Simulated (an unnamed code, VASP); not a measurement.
**Two plane-wave programs on Mg3H4O5**

```xyz
12
Lattice="3.0876 0.0000 0.0000 -1.5438 2.6740 0.0000 0.0000 0.0000 12.0908" Properties=species:S:1:pos:R:3 pbc="T T T"
Mg    0.0000    0.0000    6.0454
Mg    1.5438    0.8913   10.8810
Mg    0.0000    1.7826    1.2098
H     0.0000    1.7826    4.0409
H     1.5438    0.8913    8.0499
H     0.0000    1.7826    8.8775
H     1.5438    0.8913    3.2133
O     0.0000    1.7826    4.9983
O     1.5438    0.8913    7.0925
O     0.0000    1.7826    9.8365
O     1.5438    0.8913    2.2543
O     0.0000    0.0000    0.0000
```

Alike in both runs: functional r2SCAN; k mesh 12 × 12 × 2; occupations gaussian, width 0.02 eV; no spin polarisation.

The unnamed code relaxed the structure, and its values are those at the end. VASP's run is a single point on that final structure, the one shown.

|  | VASP | unnamed code |
| --- | --- | --- |
| version | VASP 6.6.1 | unnamed code |
| potentials or method | VASP PAW PBE potentials, release 64 (Mg, H, O) | scalar-relativistic, plane waves, PAW |
| plane-wave cutoff (eV) | 520 | 500 |
| valence electrons in the cell | 40 | 64 |

|  | VASP | unnamed code | unnamed code less VASP |
| --- | --- | --- | --- |
| gap on the k mesh at the Fermi level (eV) | 4.57 | 4.63 | +0.057 |
| least direct gap on the mesh (eV) | 4.57 | 4.63 | +0.057 |
| pressure (GPa) | -0.5 | 0.0 | +0.56 |
| rms of the force components (eV/Å) | 0.093 | 0.001 | -0.0920 |

VASP's potentials were made for PBE, not for r2SCAN. The functional is the same, so the differences come from potentials, cutoffs and numerics. VASP's potentials hold 40 valence electrons a cell and the unnamed code's 64, so a difference there can come from the potentials and not from the codes.

Run times:

- unnamed code: 78 s of wall time on 1 thread of an Arm Neoverse V2, started by `dft run input.yaml --threads 1 --pin off --max-ram 2560MiB --backend cpu --events-out ev --progress --plain --runs-dir out`.

Each run was timed once on a shared host, so it is rough. The unnamed code's time covers its whole relaxation, of 5 steps. The unnamed code was a development build. These times show the scale of the cost.
